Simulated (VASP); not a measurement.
# GaSb (F-43m) in VASP: single point with PBE

Aim: the single point of GaSb with PBE.

All numbers are computed with VASP 6.6.1; they aren't measurements. Logs are shortened: lines on timing, memory, paths and dates and some standing lists are left out, and cuts for length are marked.

### 1 The cell of the first run

Symmetry: F-43m, No. 216, cubic system. The conventional cell has a = 6.214 Å, b = 6.214 Å, c = 6.214 Å, α = 90.00°, β = 90.00°, γ = 90.00°. Ga (site symmetry -43m) has 4 Sb at 2.69 Å within 3.5 Å. Within 3.5 Å of Sb (site symmetry -43m) lie 4 Ga at 2.69 Å.

### 2 Single point, PBE

INCAR

```
PREC     = Accurate       # precision mode
ENCUT    = 500            # plane-wave cutoff, eV
EDIFF    = 1E-6           # SCF threshold, eV
ISMEAR   = 0              # smearing method
SIGMA    = 0.1            # smearing width, eV
LREAL    = False          # projectors in reciprocal space
LASPH    = True           # aspherical terms in the spheres
NELM     = 120            # most SCF steps
ALGO     = Normal         # electronic algorithm
ISIF     = 2              # what is computed and relaxed
LWAVE    = False          # write WAVECAR
LCHARG   = True           # write CHGCAR
GGA      = PE             # functional
LELF     = True           # ELF
LVHAR    = True         
NBANDS   = 16             # bands
GGA_COMPAT= False
```

KPOINTS

```
regular mesh
0
Gamma
  12 12 12
```

POSCAR

```
GaSb
1.0
    0.0000000000      3.1071657090      3.1071657090
    3.1071657090      0.0000000000      3.1071657090
    3.1071657090      3.1071657090      0.0000000000
Ga Sb
1 1
Direct
    0.0000000000      0.0000000000      0.0000000000
    0.2500000000      0.2500000000      0.2500000000
```

Potentials or basis: VASP PAW PBE potentials, release 64 (Ga_d, Sb).

Launch:

```bash
cat potpaw_PBE.64/Ga_d/POTCAR potpaw_PBE.64/Sb/POTCAR > POTCAR
mpirun -np 1 vasp_std > vasp.out
```

OUTCAR:

```text
PREC = Accurate
   ENCUT = 500
   EDIFF = 1E-6
   ISMEAR = 0
   LREAL = False
   LASPH = True
   NELM = 120
   ISIF = 2
   GGA = PE

 ion  position               nearest neighbor table
   1  0.000  0.000  0.000-   2 2.69   2 2.69   2 2.69   2 2.69
   2  0.250  0.250  0.250-   1 2.69   1 2.69   1 2.69   1 2.69

  LATTYP: Found a face centered cubic cell.
 ALAT       =     6.2143314180

  Lattice vectors:

 A1 = (   0.0000000000,   3.1071657090,   3.1071657090)
 A2 = (   3.1071657090,   0.0000000000,   3.1071657090)
 A3 = (   3.1071657090,   3.1071657090,   0.0000000000)

Analysis of symmetry for initial positions (statically):
=====================================================================
 Subroutine PRICEL returns:
 Original cell was already a primitive cell.

 Routine SETGRP: Setting up the symmetry group for a
 face centered cubic supercell.

 Subroutine GETGRP returns: Found 24 space group operations
 (whereof 24 operations were pure point group operations)
 out of a pool of 48 trial point group operations.

The static configuration has the point symmetry T_d .

Analysis of symmetry for dynamics (positions and initial velocities):
=====================================================================
 Subroutine PRICEL returns:
 Original cell was already a primitive cell.

 Routine SETGRP: Setting up the symmetry group for a
 face centered cubic supercell.

 Subroutine GETGRP returns: Found 24 space group operations
 (whereof 24 operations were pure point group operations)
 out of a pool of 48 trial point group operations.

The dynamic configuration has the point symmetry T_d .

 Subroutine INISYM returns: Found 24 space group operations
 (whereof 24 operations are pure point group operations),
 and found     1 'primitive' translations

----------------------------------------------------------------------------------------

                                     Primitive cell

  volume of cell :      59.9961

  direct lattice vectors                    reciprocal lattice vectors
     0.000000000  3.107165709  3.107165709    -0.160918357  0.160918357  0.160918357
     3.107165709  0.000000000  3.107165709     0.160918357 -0.160918357  0.160918357
     3.107165709  3.107165709  0.000000000     0.160918357  0.160918357 -0.160918357

  length of vectors
     4.394195886  4.394195886  4.394195886     0.278718770  0.278718770  0.278718770

  position of ions in fractional coordinates (direct lattice)
     0.000000000  0.000000000  0.000000000
     0.250000000  0.250000000  0.250000000

  ion indices of the primitive-cell ions
   primitive index   ion index
                 1           1
                 2           2

----------------------------------------------------------------------------------------

 KPOINTS: regular mesh

Automatic generation of k-mesh.
 Grid dimensions read from file:
 generate k-points for:   12   12   12

 Generating k-lattice:

  Cartesian coordinates                     Fractional coordinates (reciprocal lattice)
    -0.013409863  0.013409863  0.013409863     0.083333333  0.000000000  0.000000000
     0.013409863 -0.013409863  0.013409863     0.000000000  0.083333333  0.000000000
     0.013409863  0.013409863 -0.013409863     0.000000000  0.000000000  0.083333333

  Length of vectors
     0.023226564  0.023226564  0.023226564

  Shift w.r.t. Gamma in fractional coordinates (k-lattice)
     0.000000000  0.000000000  0.000000000

 Subroutine IBZKPT returns following result:
 ===========================================

 Found     72 irreducible k-points:

 Following reciprocal coordinates:
            Coordinates               Weight
  0.000000  0.000000  0.000000      1.000000
  0.083333  0.000000  0.000000      8.000000
  0.166667  0.000000  0.000000      8.000000
  0.250000  0.000000  0.000000      8.000000
  0.333333  0.000000  0.000000      8.000000
  0.416667  0.000000  0.000000      8.000000
[... 16 lines left out ...]
  0.500000  0.166667  0.000000     24.000000
 -0.416667  0.166667  0.000000     24.000000
 [... further k-points ...]
   k-points           NKPTS =     72   k-points in BZ     NKDIM =     72   number of bands    NBANDS=     16
   number of dos      NEDOS =    301   number of ions     NIONS =      2
   total plane-waves  NPLWV =  32768
   dimension x,y,z NGX =    32 NGY =   32 NGZ =   32
   dimension x,y,z NGXF=    64 NGYF=   64 NGZF=   64
   ions per type =               1   1
   NGX,Y,Z   is equivalent  to a cutoff of  12.11, 12.11, 12.11 a.u.
   NGXF,Y,Z  is equivalent  to a cutoff of  24.21, 24.21, 24.21 a.u.
 SYSTEM =  unknown system
   PREC   = accura    normal or accurate (medium, high low for compatibility)
   ISTART =      0    job   : 0-new  1-cont  2-samecut
   ICHARG =      2    charge: 1-file 2-atom 10-const
   ISPIN  =      1    spin polarized calculation?
   LNONCOLLINEAR =      F non collinear calculations
   LSORBIT =      F    spin-orbit coupling
   LASPH  =      T    aspherical Exc in radial PAW
   ENCUT  =  500.0 eV  36.75 Ry    6.06 a.u.   8.01  8.01  8.01*2*pi/ulx,y,z
   NELM   =    120;   NELMIN=  2; NELMDL= -5     # of ELM steps
   EDIFF  = 0.1E-05   stopping-criterion for ELM
   LREAL  =      F    real-space projection
   EDIFFG = 0.1E-04   stopping-criterion for IOM
   NSW    =      0    number of steps for IOM
   IBRION =     -1    ionic relax: 0-MD 1-quasi-New 2-CG
   NFREE  =      0    steps in history (QN), initial steepest desc. (CG)
   ISIF   =      2    stress and relaxation
   ISYM   =      2    0-nonsym 1-usesym 2-fastsym
   POTIM  = 0.5000    time-step for ionic-motion
   TEBEG  =    0.0;   TEEND  =   0.0 temperature during run
   PSTRESS=    0.0 pullay stress
   NELECT =      18.0000    total number of electrons
   NUPDOWN=      -1.0000    fix difference up-down
   EMIN   =  10.00;   EMAX   =-10.00  energy-range for DOS
   EFERMI =   0.00;   METHOD = LEGACY
   ISMEAR =     0;   SIGMA  =   0.10  broadening in eV -4-tet -1-fermi 0-gaus
   EFERMI_NEDOS =   21; number of points for ismear=-14 and -15
   IALGO  =     38    algorithm
   IMIX   =      4    mixing-type and parameters
     AMIX     =   0.40;   BMIX     =  1.00
     AMIX_MAG =   1.60;   BMIX_MAG =  1.00
  volume/ion in A,a.u.               =      30.00       202.44
  Fermi-wavevector in a.u.,A,eV,Ry     =   1.095951  2.071048 16.342083  1.201109
  Thomas-Fermi vector in A             =   2.232284
   LORBIT       =      0    0 simple, 1 ext, 2 COOP (PROOUT), +10 PAW based schemes
   GGA     = PE    functional components
   LHFCALC =     F    Hartree Fock is set to
   AEXX    =    0.0000 exact exchange contribution
   IVDW    =     0    specifies the selected vdW correction
   LEPSILON=     F    determine dielectric tensor
   LRPA    =     F    only Hartree local field effects (RPA)
 non-spin polarized calculation
 Gauss-broadening in eV      SIGMA  =   0.10
  energy-cutoff  :      500.00
  volume of cell :       60.00
 maximum number of plane-waves:      1546
   NGX = 17   NGY = 17   NGZ = 17

 number of electron      18.0000015 magnetization

 Free energy of the ion-electron system (eV)
  ---------------------------------------------------
  ext. energy  EPLUGINS =         0.00000000
  ---------------------------------------------------
  free energy    TOTEN  =        -7.37301668 eV

  energy without entropy =       -7.37287981  energy(sigma->0) =       -7.37294825

 E-fermi :   4.4514     XC(G=0):  -8.8863

 val. band max:        4.4018655597   @ k =   0.0000   0.0000   0.0000
 cond. band min:       4.7120699223   @ k =   0.5000   0.0000   0.0000
 fundamental gap:      0.3102043626
 Fermi energy:         4.4513798961

 k-point     1 :       0.0000    0.0000    0.0000
  band No.  band energies     occupation
      1     -10.5455      2.00000
      2     -10.5455      2.00000
      3     -10.5455      2.00000
      4     -10.5025      2.00000
      5     -10.5025      2.00000
      6      -6.7583      2.00000
[... 8 lines left out ...]
     15      12.9051      0.00000
     16      12.9051      0.00000

 k-point     2 :       0.0833    0.0000    0.0000
  band No.  band energies     occupation
      1     -10.5470      2.00000
      2     -10.5448      2.00000
      3     -10.5448      2.00000
      4     -10.5026      2.00000
      5     -10.5026      2.00000
      6      -6.6909      2.00000
[... 8 lines left out ...]
     15      12.4294      0.00000
     16      12.4294      0.00000

 k-point     3 :       0.1667    0.0000    0.0000
  band No.  band energies     occupation
      1     -10.5512      2.00000
      2     -10.5429      2.00000
      3     -10.5429      2.00000
      4     -10.5028      2.00000
      5     -10.5028      2.00000
      6      -6.4929      2.00000
[... 8 lines left out ...]
     15      11.9758      0.00000
     16      11.9758      0.00000

 k-point     4 :       0.2500    0.0000    0.0000
  band No.  band energies     occupation
      1     -10.5569      2.00000
      2     -10.5405      2.00000
      3     -10.5405      2.00000
      4     -10.5028      2.00000
      5     -10.5028      2.00000
      6      -6.1801      2.00000
[... 8 lines left out ...]
     15      11.9474      0.00000
     16      11.9474      0.00000

 k-point     5 :       0.3333    0.0000    0.0000
  band No.  band energies     occupation
      1     -10.5625      2.00000
      2     -10.5383      2.00000
      3     -10.5383      2.00000
      4     -10.5027      2.00000
      5     -10.5027      2.00000
      6      -5.7913      2.00000
[... 8 lines left out ...]
     15      12.4363      0.00000
     16      12.4363      0.00000

 k-point     6 :       0.4167    0.0000    0.0000
  band No.  band energies     occupation
      1     -10.5666      2.00000
      2     -10.5369      2.00000
      3     -10.5369      2.00000
      4     -10.5024      2.00000
      5     -10.5024      2.00000
      6      -5.4201      2.00000
[... 8 lines left out ...]
     15      13.3322      0.00000
     16      13.3322      0.00000

 k-point     7 :       0.5000    0.0000    0.0000
  band No.  band energies     occupation
      1     -10.5681      2.00000
      2     -10.5364      2.00000
      3     -10.5364      2.00000
      4     -10.5022      2.00000
      5     -10.5022      2.00000
      6      -5.2515      2.00000
[... 8 lines left out ...]
     15      14.1349      0.00000
     16      14.1349      0.00000

 k-point     8 :       0.0833    0.0833    0.0000
  band No.  band energies     occupation
      1     -10.5483      2.00000
      2     -10.5441      2.00000
      3     -10.5441      2.00000
      4     -10.5030      2.00000
      5     -10.5023      2.00000
      6      -6.6683      2.00000
[... 8 lines left out ...]
     15      11.8035      0.00000
     16      12.9925      0.00000

 k-point     9 :       0.1667    0.0833    0.0000
  band No.  band energies     occupation
      1     -10.5519      2.00000
      2     -10.5426      2.00000
      3     -10.5423      2.00000
      4     -10.5035      2.00000
      5     -10.5021      2.00000
      6      -6.5133      2.00000
[... 8 lines left out ...]
     15      11.4257      0.00000
     16      12.7098      0.00000
[... 172 lines left out ...]
 k-point    19 :       0.1667    0.1667    0.0000
  band No.  band energies     occupation
      1     -10.5557      2.00000
      2     -10.5404      2.00000
      3     -10.5404      2.00000
      4     -10.5045      2.00000
      5     -10.5016      2.00000
      6      -6.4021      2.00000
[... 8 lines left out ...]
     15      11.8543      0.00000
     16      13.2548      0.00000

 k-point    20 :       0.2500    0.1667    0.0000
  band No.  band energies     occupation
      1     -10.5604      2.00000
      2     -10.5382      2.00000
      3     -10.5379      2.00000
      4     -10.5054      2.00000
      5     -10.5013      2.00000
      6      -6.1667      2.00000
[... 8 lines left out ...]
     15      12.6154      0.00000
     16      13.2416      0.00000

 k-point    21 :       0.3333    0.1667    0.0000
  band No.  band energies     occupation
      1     -10.5651      2.00000
      2     -10.5364      2.00000
      3     -10.5355      2.00000
      4     -10.5058      2.00000
      5     -10.5011      2.00000
      6      -5.8287      2.00000
[... 8 lines left out ...]
     15      13.0071      0.00000
     16      13.4709      0.00000

 k-point    22 :       0.4167    0.1667    0.0000
  band No.  band energies     occupation
      1     -10.5688      2.00000
      2     -10.5351      2.00000
      3     -10.5339      2.00000
      4     -10.5056      2.00000
      5     -10.5012      2.00000
      6      -5.4404      2.00000
[... 8 lines left out ...]
     15      13.3400      0.00000
     16      14.1315      0.00000

 k-point    23 :       0.5000    0.1667    0.0000
  band No.  band energies     occupation
      1     -10.5708      2.00000
      2     -10.5345      2.00000
      3     -10.5333      2.00000
      4     -10.5047      2.00000
      5     -10.5017      2.00000
      6      -5.1233      2.00000
[... 8 lines left out ...]
     15      13.9583      0.00000
     16      14.1832      0.00000

 k-point    24 :      -0.4167    0.1667    0.0000
  band No.  band energies     occupation
      1     -10.5706      2.00000
      2     -10.5345      2.00000
      3     -10.5337      2.00000
      4     -10.5038      2.00000
      5     -10.5025      2.00000
      6      -5.0719      2.00000
[... 8 lines left out ...]
     15      12.9852      0.00000
     16      13.4297      0.00000

 [... further k-points ...]
[... 5 lines left out ...]
  --------------------------------------------------------------------------------------
  -------------------------------------------------------------------------------------
  Total        0.0210202      0.0210202      0.0210202      0.0000000      0.0000000     -0.0000000
  in kB        0.5613370      0.5613370      0.5613370      0.0000000      0.0000000     -0.0000000
  external PRESSURE =       0.5613370 kB  Pullay stress =       0.0000000 kB

 VOLUME and BASIS-vectors are now :
 -----------------------------------------------------------------------------
  energy-cutoff  :      500.00
  volume of cell :       60.00
      direct lattice vectors                 reciprocal lattice vectors
     0.000000000  3.107165709  3.107165709    -0.160918357  0.160918357  0.160918357
     3.107165709  0.000000000  3.107165709     0.160918357 -0.160918357  0.160918357
     3.107165709  3.107165709  0.000000000     0.160918357  0.160918357 -0.160918357

 POSITION                                       TOTAL-FORCE (eV/Angst)
 -----------------------------------------------------------------------------------
      0.00000      0.00000      0.00000         0.000000      0.000000      0.000000
      1.55358      1.55358      1.55358        -0.000000     -0.000000     -0.000000
 -----------------------------------------------------------------------------------
    total drift:                                0.000001      0.000001      0.000001

  FREE ENERGIE OF THE ION-ELECTRON SYSTEM (eV)
  ---------------------------------------------------
  free  energy   TOTEN  =        -7.3730166833 eV

  energy  without entropy=       -7.3728798133  energy(sigma->0) =       -7.37294825
```

Wall time 59 s (1 thread of Intel Xeon 8481C, shared host); peak memory 0.22 GiB.

Results:

```
Free energy            : -7.3730 eV
Pressure               : 0.1 GPa
Band gap on the k mesh : zero (filled and empty bands touch)
```

Caveat: semilocal functionals underestimate gaps, and a narrow one can read as zero; spin-orbit coupling is left out, which moves the levels of the heavy elements.

The gap in the log of VASP goes by the Fermi energy; the results here count the filled bands.